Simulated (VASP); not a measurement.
# SiO2 (P1) in VASP: a series of runs

The runs below take SiO2 through single point, relaxation of cell and atoms, with LDA.

All numbers are computed with VASP 6.6.1; they aren't measurements. Logs are shortened: lines on timing, memory, paths and dates and some standing lists are left out, and cuts for length are marked.

### 1 The cell of the first run

The typed cell holds 6 atoms: a = 3.980 Å, b = 4.279 Å, c = 2.717 Å, α = 98.58°, β = 84.66°, γ = 93.73°.

### 2 Single point, LDA

Contents of INCAR:

```
SYSTEM = SiO2
  PREC = Accurate
  ENCUT = 600
  EDIFF = 1E-6
  ISMEAR = 0
  SIGMA = 0.05
  LREAL = .FALSE.
  LASPH = .TRUE.
  NELM = 120
  ALGO = Normal
  ISIF = 2
  LWAVE = .FALSE.
  LCHARG = .TRUE.
  GGA = CA
  LELF = .TRUE.
  LVHAR = .TRUE.
  NBANDS = 25
  GGA_COMPAT = .FALSE.
```

Contents of KPOINTS:

```
Automatic mesh
0
G
  6 6 8
  0 0 0
```

Contents of POSCAR:

```
SiO2
1.0
    3.9735501647     -0.1272456969      0.1867200815
   -0.1272456969      4.2652809689     -0.3160536669
    0.1196111478     -0.2024610398      2.7067968863
Si O
2 4
Direct
    0.4984045475      0.5026417742      0.5022846698
   -0.0014598626     -0.0063413923      0.0028315202
    0.6969200636      0.6970583009     -0.0031160560
    0.1929173190      0.8036418381      0.5026067518
    0.3063498571      0.3061678877     -0.0036333231
    0.8068680754      0.1968315914      0.4990264373
```

Potentials or basis: VASP PAW LDA potentials, release 64 (Si, O).

The run is started by

```
cat potpaw_LDA.64/Si/POTCAR potpaw_LDA.64/O/POTCAR > POTCAR
mpirun -np 1 vasp_std > vasp.out
```

OUTCAR:

```text
SYSTEM = SiO2
   PREC = Accurate
   ENCUT = 600
   EDIFF = 1E-6
   ISMEAR = 0
   LREAL = .FALSE.
   LASPH = .TRUE.
   NELM = 120
   ISIF = 2
   GGA = CA

 ion  position               nearest neighbor table
   1  0.498  0.503  0.502-   3 1.70   5 1.72   5 1.78   3 1.80   4 1.83   6 1.85   2 3.06   2 3.07
                             2 3.10   2 3.12
   2  0.999  0.994  0.003-   4 1.63   6 1.64   3 1.69   5 1.75   4 1.93   6 1.96   1 3.06   1 3.07
                             1 3.10   1 3.12
   3  0.697  0.697  0.997-   2 1.69   1 1.70   1 1.80
   4  0.193  0.804  0.503-   2 1.63   1 1.83   2 1.93
   5  0.306  0.306  0.996-   1 1.72   2 1.75   1 1.78
   6  0.807  0.197  0.499-   2 1.64   1 1.85   2 1.96

  LATTYP: Found a triclinic cell.
 ALAT       =     5.0234566292
 B/A-ratio  =     2.0003442038
 C/A-ratio  =     1.2730869488
 COS(alpha) =     0.0000115756
 COS(beta)  =     0.4337656401
 COS(gamma) =     0.8899430959

  Lattice vectors:

 A1 = (  -4.0931613125,   0.3297067367,  -2.8935169678)
 A2 = (  -8.1939571741,   4.7222334025,  -3.3962907162)
 A3 = (  -0.1119765987,  -3.8603588893,  -5.0975401057)

Analysis of symmetry for initial positions (statically):
=====================================================================
 Subroutine PRICEL returns:
 Original cell was already a primitive cell.

 Routine SETGRP: Setting up the symmetry group for a
 triclinic supercell.

 Subroutine GETGRP returns: Found  1 space group operations
 (whereof  1 operations were pure point group operations)
 out of a pool of  2 trial point group operations.

The static configuration has the point symmetry C_1 .

Analysis of symmetry for dynamics (positions and initial velocities):
=====================================================================
 Subroutine PRICEL returns:
 Original cell was already a primitive cell.

 Routine SETGRP: Setting up the symmetry group for a
 triclinic supercell.

 Subroutine GETGRP returns: Found  1 space group operations
 (whereof  1 operations were pure point group operations)
 out of a pool of  2 trial point group operations.

The dynamic configuration has the point symmetry C_1 .

 Subroutine INISYM returns: Found  1 space group operations
 (whereof  1 operations are pure point group operations),
 and found     1 'primitive' translations

----------------------------------------------------------------------------------------

                                     Primitive cell

  volume of cell :      45.4919

  direct lattice vectors                    reciprocal lattice vectors
     3.973550165 -0.127245697  0.186720081     0.252380334  0.006740205 -0.010648332
    -0.127245697  4.265280969 -0.316053667     0.006740205  0.235937818  0.017349662
     0.119611148 -0.202461040  2.706796886    -0.016622677  0.027083850  0.372200695

  length of vectors
     3.979969443  4.278867038  2.716992213     0.252694777  0.236670859  0.373554823

  position of ions in fractional coordinates (direct lattice)
     0.498404548  0.502641774  0.502284670
     0.998540137  0.993658608  0.002831520
     0.696920064  0.697058301  0.996883944
     0.192917319  0.803641838  0.502606752
     0.306349857  0.306167888  0.996366677
     0.806868075  0.196831591  0.499026437

  ion indices of the primitive-cell ions
   primitive index   ion index
                 1           1
                 2           2
                 3           3
                 4           4
                 5           5
                 6           6

----------------------------------------------------------------------------------------

 KPOINTS: Automatic mesh

Automatic generation of k-mesh.
 Grid dimensions read from file:
 generate k-points for:    6    6    8

 Generating k-lattice:

  Cartesian coordinates                     Fractional coordinates (reciprocal lattice)
     0.042063389  0.001123367 -0.001774722     0.166666667  0.000000000 -0.000000000
     0.001123367  0.039322970  0.002891610     0.000000000  0.166666667  0.000000000
    -0.002077835  0.003385481  0.046525087     0.000000000  0.000000000  0.125000000

  Length of vectors
     0.042115796  0.039445143  0.046694353

  Shift w.r.t. Gamma in fractional coordinates (k-lattice)
     0.000000000  0.000000000  0.000000000

 Subroutine IBZKPT returns following result:
 ===========================================

 Found    148 irreducible k-points:

 Following reciprocal coordinates:
            Coordinates               Weight
  0.000000  0.000000  0.000000      1.000000
  0.166667  0.000000 -0.000000      2.000000
  0.333333  0.000000 -0.000000      2.000000
  0.500000  0.000000 -0.000000      1.000000
 -0.000000  0.166667  0.000000      2.000000
  0.166667  0.166667 -0.000000      2.000000
[... 16 lines left out ...]
  0.333333  0.000000  0.125000      2.000000
  0.500000  0.000000  0.125000      2.000000
 [... further k-points ...]
   k-points           NKPTS =    148   k-points in BZ     NKDIM =    148   number of bands    NBANDS=     25
   number of dos      NEDOS =    301   number of ions     NIONS =      6
   total plane-waves  NPLWV =  27648
   dimension x,y,z NGX =    32 NGY =   36 NGZ =   24
   dimension x,y,z NGXF=    64 NGYF=   72 NGZF=   48
   ions per type =               2   4
   NGX,Y,Z   is equivalent  to a cutoff of  13.37, 13.99, 14.68 a.u.
   NGXF,Y,Z  is equivalent  to a cutoff of  26.73, 27.97, 29.37 a.u.
 SYSTEM =  SiO2
   PREC   = accura    normal or accurate (medium, high low for compatibility)
   ISTART =      0    job   : 0-new  1-cont  2-samecut
   ICHARG =      2    charge: 1-file 2-atom 10-const
   ISPIN  =      1    spin polarized calculation?
   LNONCOLLINEAR =      F non collinear calculations
   LSORBIT =      F    spin-orbit coupling
   LASPH  =      T    aspherical Exc in radial PAW
   ENCUT  =  600.0 eV  44.10 Ry    6.64 a.u.   7.95  8.55  5.43*2*pi/ulx,y,z
   NELM   =    120;   NELMIN=  2; NELMDL= -5     # of ELM steps
   EDIFF  = 0.1E-05   stopping-criterion for ELM
   LREAL  =      F    real-space projection
   EDIFFG = 0.1E-04   stopping-criterion for IOM
   NSW    =      0    number of steps for IOM
   IBRION =     -1    ionic relax: 0-MD 1-quasi-New 2-CG
   NFREE  =      0    steps in history (QN), initial steepest desc. (CG)
   ISIF   =      2    stress and relaxation
   ISYM   =      2    0-nonsym 1-usesym 2-fastsym
   POTIM  = 0.5000    time-step for ionic-motion
   TEBEG  =    0.0;   TEEND  =   0.0 temperature during run
   PSTRESS=    0.0 pullay stress
   NELECT =      32.0000    total number of electrons
   NUPDOWN=      -1.0000    fix difference up-down
   EMIN   =  10.00;   EMAX   =-10.00  energy-range for DOS
   EFERMI =   0.00;   METHOD = LEGACY
   ISMEAR =     0;   SIGMA  =   0.05  broadening in eV -4-tet -1-fermi 0-gaus
   EFERMI_NEDOS =   21; number of points for ismear=-14 and -15
   IALGO  =     38    algorithm
   IMIX   =      4    mixing-type and parameters
     AMIX     =   0.40;   BMIX     =  1.00
     AMIX_MAG =   1.60;   BMIX_MAG =  1.00
  volume/ion in A,a.u.               =       7.58        51.17
  Fermi-wavevector in a.u.,A,eV,Ry     =   1.455951  2.751349 28.841545  2.119794
  Thomas-Fermi vector in A             =   2.572926
   LORBIT       =      0    0 simple, 1 ext, 2 COOP (PROOUT), +10 PAW based schemes
   GGA     = CA    functional components
   LHFCALC =     F    Hartree Fock is set to
   AEXX    =    0.0000 exact exchange contribution
   IVDW    =     0    specifies the selected vdW correction
   LEPSILON=     F    determine dielectric tensor
   LRPA    =     F    only Hartree local field effects (RPA)
 non-spin polarized calculation
 Gauss-broadening in eV      SIGMA  =   0.05
  energy-cutoff  :      600.00
  volume of cell :       45.49
 maximum number of plane-waves:      1545
   NGX = 15   NGY = 17   NGZ = 11

 number of electron      32.0000013 magnetization

 Free energy of the ion-electron system (eV)
  ---------------------------------------------------
  ext. energy  EPLUGINS =         0.00000000
  ---------------------------------------------------
  free energy    TOTEN  =       -50.56926191 eV

  energy without entropy =      -50.56926191  energy(sigma->0) =      -50.56926191

 E-fermi :   8.9641     XC(G=0): -12.8527

 val. band max:        8.7259519301   @ k =   0.0000   0.0000   0.0000
 cond. band min:      13.5400782094   @ k =   0.0000   0.0000   0.0000
 fundamental gap:      4.8141262792
 Fermi energy:         8.9641135448

 k-point     1 :       0.0000    0.0000    0.0000
  band No.  band energies     occupation
      1     -14.2362      2.00000
      2     -10.6679      2.00000
      3      -9.9640      2.00000
      4      -9.6317      2.00000
      5      -2.5741      2.00000
      6       1.4211      2.00000
[... 17 lines left out ...]
     24      22.8625      0.00000
     25      24.0126      0.00000

 k-point     2 :       0.1667    0.0000   -0.0000
  band No.  band energies     occupation
      1     -14.0700      2.00000
      2     -10.9391      2.00000
      3     -10.2505      2.00000
      4      -9.3807      2.00000
      5      -2.3926      2.00000
      6       1.0845      2.00000
[... 17 lines left out ...]
     24      22.7916      0.00000
     25      23.5251      0.00000

 k-point     3 :       0.3333    0.0000   -0.0000
  band No.  band energies     occupation
      1     -13.5873      2.00000
      2     -11.8416      2.00000
      3     -10.0726      2.00000
      4      -9.4146      2.00000
      5      -1.8881      2.00000
      6       0.0294      2.00000
[... 552 lines left out ...]
 k-point    23 :       0.3333    0.0000    0.1250
  band No.  band energies     occupation
      1     -13.4607      2.00000
      2     -11.6141      2.00000
      3     -10.0573      2.00000
      4      -9.3108      2.00000
      5      -1.8058      2.00000
      6       0.2508      2.00000
[... 17 lines left out ...]
     24      22.0599      0.00000
     25      22.8878      0.00000

 k-point    24 :       0.5000    0.0000    0.1250
  band No.  band energies     occupation
      1     -12.8189      2.00000
      2     -12.4448      2.00000
      3      -9.7954      2.00000
      4      -9.5586      2.00000
      5      -1.1312      2.00000
      6      -0.6290      2.00000
[... 17 lines left out ...]
     24      22.0024      0.00000
     25      23.1421      0.00000

 [... further k-points ...]

------------------------ aborting loop because EDIFF is reached ----------------------------------------

  FORCE on cell =-STRESS in cart. coord.  units (eV):
  Direction    XX          YY          ZZ          XY          YZ          ZX
  --------------------------------------------------------------------------------------
  -------------------------------------------------------------------------------------
  Total        7.4271057      1.6265661      1.6437198      4.7290122     10.3361304     -7.0207719
  in kB      261.5749307     57.2859649     57.8901004    166.5508889    364.0277538   -247.2642785
  external PRESSURE =     125.5836653 kB  Pullay stress =       0.0000000 kB

 VOLUME and BASIS-vectors are now :
 -----------------------------------------------------------------------------
  energy-cutoff  :      600.00
  volume of cell :       45.49
      direct lattice vectors                 reciprocal lattice vectors
     3.973550165 -0.127245697  0.186720081     0.252380334  0.006740205 -0.010648332
    -0.127245697  4.265280969 -0.316053667     0.006740205  0.235937818  0.017349662
     0.119611148 -0.202461040  2.706796886    -0.016622677  0.027083850  0.372200695

 POSITION                                       TOTAL-FORCE (eV/Angst)
 -----------------------------------------------------------------------------------
      1.97656      1.97880      1.29378         0.010380     -0.580106     -0.346745
      3.84165      4.11060     -0.11994         0.282917      1.271042      0.242527
      2.79979      2.68264      2.60818        -0.315832     -0.345046      0.449516
      0.72442      3.30145      1.14248         0.961885     -0.505252     -0.983400
      1.29751      1.06518      2.65740        -0.328964     -0.108662      0.070997
      3.24077      0.63584      1.43921        -0.610387      0.268023      0.567105
 -----------------------------------------------------------------------------------
    total drift:                               -0.000301     -0.000076     -0.000226

  FREE ENERGIE OF THE ION-ELECTRON SYSTEM (eV)
  ---------------------------------------------------
  free  energy   TOTEN  =       -50.5692619095 eV

  energy  without entropy=      -50.5692619095  energy(sigma->0) =      -50.56926191
```

Run time: 3.1 min. Hardware: 1 thread of Oxide Virtual Turin-like, shared host; peak memory 0.23 GiB.

Results:

```yaml
Free_energy: -50.5693 eV
Pressure: 12.6 GPa
Largest_force: 1.465 eV/Å
Band_gap_on_the_k_mesh: 4.81 eV
```

Forces in eV/Å, atoms in the order of the input:
```
Si   0.010 -0.580 -0.347
Si   0.283  1.271  0.243
O   -0.316 -0.345  0.450
O    0.962 -0.505 -0.983
O   -0.329 -0.109  0.071
O   -0.610  0.268  0.567
```

Caveat: the stress differs along the axes, from 6 to 26 GPa; forces of over 1 eV/Å act on the atoms, so gaps and moduli don't describe the material at rest. A k mesh can miss the band edges.

### 3 Relaxation of cell and atoms, LDA

Contents of INCAR:

```
PREC     = Accurate       # precision mode
ENCUT    = 600            # plane-wave cutoff, eV
EDIFF    = 1E-7           # SCF threshold, eV
ISMEAR   = 0              # smearing method
SIGMA    = 0.05           # smearing width, eV
LREAL    = F              # projectors in reciprocal space
LASPH    = T              # aspherical terms in the spheres
NELM     = 120            # most SCF steps
ALGO     = Normal         # electronic algorithm
ISIF     = 3              # what is computed and relaxed
LWAVE    = F              # write WAVECAR
LCHARG   = F              # write CHGCAR
IBRION   = 2              # ionic algorithm
NSW      = 100            # ionic steps
EDIFFG   = -0.01          # ionic threshold
GGA_COMPAT= F            
NELMIN   = 4
```

Contents of KPOINTS:

```
regular mesh
0
Gamma
  6 6 8
```

POSCAR is that of step 2.

Potentials or basis: VASP PAW LDA potentials, release 64 (Si, O).

The run is started by

```
cat potpaw_LDA.64/Si/POTCAR potpaw_LDA.64/O/POTCAR > POTCAR
mpirun -np 1 vasp_std > vasp.out
```

Wall time 28 min (1 thread of Oxide Virtual Turin-like, shared host); peak memory 0.22 GiB.

It converged, with:

```yaml
Free_energy: -51.9858 eV
Relaxed_volume: 7.67 Å³/atom
Relaxed_cell: a = 4.155 Å, b = 4.155 Å, c = 2.666 Å, α = 90.00°, β = 90.00°, γ = 90.00°
Space_group_after_relaxing_to_0.1_Å: P4_2/mnm (No. 136)
Energy_gained_by_relaxing: 236.1 meV/atom
Ionic_steps: 23
Pressure_after_relaxing: 0.0 GPa
Largest_force_after_relaxing: 0.005 eV/Å
Band_gap_on_the_k_mesh: 5.77 eV
```

Forces on the atoms (eV/Å):
```
Si   0.000  0.001 -0.005
Si   0.001  0.000  0.004
O   -0.001 -0.001 -0.002
O   -0.001  0.001  0.001
O    0.000  0.000  0.000
O    0.001 -0.001  0.001
```

Step by step:
| step | energy change (eV) | largest force (eV/Å) | pressure (GPa) | volume (Å³) |
| --- | --- | --- | --- | --- |
| 1 | 0.0000 | 1.4663 | 12.59 | 45.49 |
| 2 | -1.0233 | 2.2681 | -17.92 | 48.93 |
| 3 | -1.1756 | 1.8241 | -13.92 | 48.01 |
| 4 | -1.1612 | 1.9683 | 15.91 | 44.41 |
| 5 | -1.3884 | 0.5891 | -1.11 | 46.18 |
| 6 | -1.3885 | 0.5778 | -0.81 | 46.14 |
| 7 | -1.4142 | 0.1460 | 0.82 | 45.93 |
| 8 | -1.4146 | 0.1532 | 0.60 | 45.96 |
| 9 | -1.4161 | 0.0698 | -0.58 | 46.10 |
| 10 | -1.4161 | 0.0500 | -0.37 | 46.08 |
| 11 | -1.4164 | 0.0276 | 0.15 | 46.01 |
| 12 | -1.4164 | 0.0224 | 0.06 | 46.02 |
| 13 | -1.4164 | 0.0142 | 0.01 | 46.03 |
| 14 | -1.4164 | 0.0144 | 0.01 | 46.03 |
| 15 | -1.4165 | 0.0103 | -0.03 | 46.04 |
| 16 | -1.4165 | 0.0190 | -0.08 | 46.04 |
| 17 | -1.4165 | 0.0144 | -0.06 | 46.04 |
| 18 | -1.4165 | 0.0129 | 0.01 | 46.03 |
| 19 | -1.4165 | 0.0303 | 0.16 | 46.01 |
| 20 | -1.4165 | 0.0157 | 0.05 | 46.03 |
| 21 | -1.4165 | 0.0108 | 0.03 | 46.03 |
| 22 | -1.4166 | 0.0106 | 0.00 | 46.03 |
| 23 | -1.4166 | 0.0050 | 0.00 | 46.03 |

Final structure:
```xyz
6
Lattice="4.1547 -0.0029 0.0028 0.0031 4.1553 0.0012 -0.0018 -0.0009 2.6664" Properties=species:S:1:pos:R:3 pbc="T T T"
Si    2.0780    2.0757    1.3355
Si    4.1560    4.1515    2.6702
O     2.8882    2.8840    0.0030
O     0.8103    3.3459    1.3346
O     1.2696    1.2684    0.0013
O     3.3457    0.8056    1.3356
```

Levels at points of the mesh, in eV from the valence-band top:
| k point | band 14 | band 15 | band 16 | band 17 | band 18 | band 19 |
| --- | --- | --- | --- | --- | --- | --- |
| (0.00, 0.00, 0.00) | -0.91 | -0.91 | 0.00 | 5.77 | 6.41 | 8.32 |
| (0.50, 0.00, 0.00) | -2.77 | -1.09 | -1.09 | 7.71 | 7.71 | 8.88 |
| (0.00, 0.50, 0.00) | -2.76 | -1.09 | -1.09 | 7.71 | 7.71 | 8.89 |
| (0.50, 0.50, 0.00) | -2.78 | -2.35 | -2.35 | 7.37 | 7.37 | 9.91 |
| (0.00, 0.00, 0.50) | -3.25 | -2.76 | -2.76 | 9.04 | 9.04 | 12.48 |
| (0.50, 0.00, 0.50) | -2.34 | -1.82 | -1.82 | 8.69 | 8.69 | 9.86 |
| (0.00, 0.50, 0.50) | -2.34 | -1.83 | -1.83 | 8.68 | 8.69 | 9.86 |
| (0.50, 0.50, 0.50) | -1.79 | -1.60 | -1.60 | 7.14 | 7.14 | 10.87 |
